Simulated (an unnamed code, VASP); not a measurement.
## TaN: VASP beside the unnamed code

File INCAR:

```
PREC = Accurate
ENCUT = 520
EDIFF = 1E-8
ISMEAR = -1
SIGMA = 0.02
LREAL = False
LASPH = True
NELM = 120
ALGO = Normal
ISIF = 2
LWAVE = False
LCHARG = False
GGA = CA
LEFG = True
NBANDS = 16
GGA_COMPAT = False
```

The input KPOINTS:

```
regular mesh
0
Gamma
  12 12 10
```

Contents of POSCAR:

```
TaN
1.0
    2.9379988584     -0.0146899943     -0.0146899943
   -1.4817213374      2.5517266448     -0.0053769111
   -0.0144150000     -0.0144150000      2.8830000000
Ta N
1 1
Direct
    0.3333333333      0.6666666667      0.5000000000
    0.0000000000      0.0000000000      0.0000000000
```

Input for the unnamed code:

```yaml
crystal:
  lattice:
    - [2.9379988584, -0.0146899943, -0.0146899943]
    - [-1.4817213374, 2.5517266448, -0.0053769111]
    - [-0.014415, -0.014415, 2.883]
  atoms:
    - { symbol: Ta, position: [0.3333333333, 0.6666666667, 0.5] }
    - { symbol: "N", position: [0.0, 0.0, 0.0] }
kpoints:
  mp_grid: { grid: [12, 12, 10] }
scf:
  occupations: { method: fermi_dirac, width: 0.02 }
hamiltonian:
  xc: lda
  pseudopotentials: { kind: paw }
output:
  forces: true
  stress: true
  eigenvalues: true
  efg: { contact_densities: true }
```

Change from the starting cell: equal xy, yz and zx shear strains of -1 %, PAW files.

Alike in both runs: task electric field gradients; functional LDA; k mesh 12 × 12 × 10; occupations fermi-dirac, width 0.02 eV; no spin polarisation.

|  | VASP | unnamed code |
| --- | --- | --- |
| version | VASP 6.6.1 | unnamed code |
| potentials or method | VASP PAW LDA potentials, release 64 (Ta_sv_GW, N) | PAW with the unnamed code's default frozen-core files, scalar-relativistic |
| plane-wave cutoff (eV) | 520 | 420 |
| valence electrons in the cell | 18 | 18 |

```csv
,VASP,unnamed code,unnamed code less VASP
rms of the force components (eV/Å),0.010,0.009,-0.0011
size of Vzz on the site where it differs most (V/Å²),49.7,63.0,+13.29
```

LDA's correlation is that of Perdew and Zunger in VASP and of Perdew and Wang (1992) in the unnamed code. Atom by atom the forces differ by 0.001 eV/Å (rms over components).

Neither program's run includes spin-orbit coupling.

Run times:

- unnamed code: 14 s of wall time on 1 thread of an Arm Neoverse V2, started by `dft run input.yaml --threads 1 --pin off --max-ram 3072MiB --backend cpu --events-out ev --progress --plain --runs-dir out`.

Each run was timed once on a shared host, so it is rough. A run may also have computed things that aren't shown. The unnamed code was a development build. These times show the scale of the cost.
